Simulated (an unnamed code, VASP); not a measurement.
One calculation of Al2O5, two programs

INCAR

```
ALGO = Normal
EDIFF = 1E-6
EDIFFG = -0.01
ENCUT = 600
GGA = PE
IBRION = 2
ISIF = 3
ISMEAR = 0
KPAR = 4
LASPH = T
LCHARG = F
LREAL = F
LWAVE = F
NELM = 80
NSW = 100
PREC = Accurate
SIGMA = 0.02
```

Contents of KPOINTS:

```
k-points
0
Gamma
  6 2 6
```

POSCAR

```
Al2O5
1.0
    3.7528135938      0.0000000000      0.0000000000
    0.0000000000     11.4348009755      0.0000000000
    0.0000000000      0.0000000000      3.7259718611
Al O
4 10
Direct
    0.5000000000      0.3525828699      0.8253848799
    0.5000000000      0.6474171301      0.8253848799
    0.0000000000      0.8525828699      0.1746151201
    0.0000000000      0.1474171301      0.1746151201
    0.5000000000      0.3208878275      0.3226326246
    0.5000000000      0.6791121725      0.3226326246
    0.5000000000      0.5000000000      0.7855679170
    0.0000000000      0.3018188884      0.8318260611
    0.0000000000      0.6981811116      0.8318260611
    0.0000000000      0.8208878275      0.6773673754
    0.0000000000      0.1791121725      0.6773673754
    0.0000000000      0.0000000000      0.2144320830
    0.5000000000      0.8018188884      0.1681739389
    0.5000000000      0.1981811116      0.1681739389
```

Input for the unnamed code:

```yaml
crystal:
  lattice:
    - [3.7528135938, 0.0, 0.0]
    - [0.0, 11.4348009755, 0.0]
    - [0.0, 0.0, 3.7259718611]
  atoms:
    - { symbol: Al, position: [0.5, 0.3525828699, 0.8253848799] }
    - { symbol: Al, position: [0.5, 0.6474171301, 0.8253848799] }
    - { symbol: Al, position: [0.0, 0.8525828699, 0.1746151201] }
    - { symbol: Al, position: [0.0, 0.1474171301, 0.1746151201] }
    - { symbol: O, position: [0.5, 0.3208878275, 0.3226326246] }
    - { symbol: O, position: [0.5, 0.6791121725, 0.3226326246] }
    - { symbol: O, position: [0.5, 0.5, 0.785567917] }
    - { symbol: O, position: [0.0, 0.3018188884, 0.8318260611] }
    - { symbol: O, position: [0.0, 0.6981811116, 0.8318260611] }
    - { symbol: O, position: [0.0, 0.8208878275, 0.6773673754] }
    - { symbol: O, position: [0.0, 0.1791121725, 0.6773673754] }
    - { symbol: O, position: [0.0, 0.0, 0.214432083] }
    - { symbol: O, position: [0.5, 0.8018188884, 0.1681739389] }
    - { symbol: O, position: [0.5, 0.1981811116, 0.1681739389] }
basis:
  ecutwfc: 420
kpoints:
  mp_grid: { grid: [6, 2, 6] }
hamiltonian:
  xc: pbe
scf:
  occupations: { method: gaussian, width: 0.02 }
output:
  forces: true
  stress: true
  eigenvalues: true
  write_density: true
  write_potential: true
  elf: true
  volumetric_format: npy
relax:
  adjacent_minimum: "off"
  f_tol: 0.01
  max_steps: 80
  cell: { stress_tol: 0.05 }
```

Alike in both runs: task relaxation of cell and atoms; functional PBE; k mesh 6 × 2 × 6; occupations gaussian, width 0.02 eV; no spin polarisation.

|  | VASP | unnamed code |
| --- | --- | --- |
| version | VASP 6.6.1 | unnamed code |
| potentials or method | VASP PAW PBE potentials, release 64 (Al, O) | scalar-relativistic, plane waves, PAW |
| plane-wave cutoff (eV) | 600 | 420 |
| valence electrons in the cell | 72 | 72 |

The unnamed code gave:

| Property | Result |
| --- | --- |
| gap on the k mesh at the Fermi level, each at its own relaxed structure (eV) | 2.88 |
| relaxed volume (Å³/atom) | 11.43 |
| relaxed length of the cell vector where the two differ most in proportion (Å) | 3.757 |

Problem. Estimate VASP's values.

Solution. gap on the k mesh at the Fermi level, each at its own relaxed structure (eV): 2.76; relaxed volume (Å³/atom): 11.40; relaxed length of the cell vector where the two differ most in proportion (Å): 3.749.

How long it took:

|  | unnamed code | VASP |
| --- | --- | --- |
| wall time | 74 s | not given |
| run on | 1 thread | 4 cores (one MPI rank each) |
| processor | Intel Xeon 6975P-C (Granite Rapids) | Intel Xeon Platinum 8488C (Sapphire Rapids) |
| launch command | `dft run input.yaml --threads 1 --pin off --max-ram 2560MiB --backend cpu --events-out ev --progress --plain --runs-dir out` | `mpirun -np 4 vasp_std > vasp.out` |

Each run was timed once on a shared host, so it is rough. The unnamed code's time covers its whole relaxation, of 8 steps. The unnamed code was a development build.
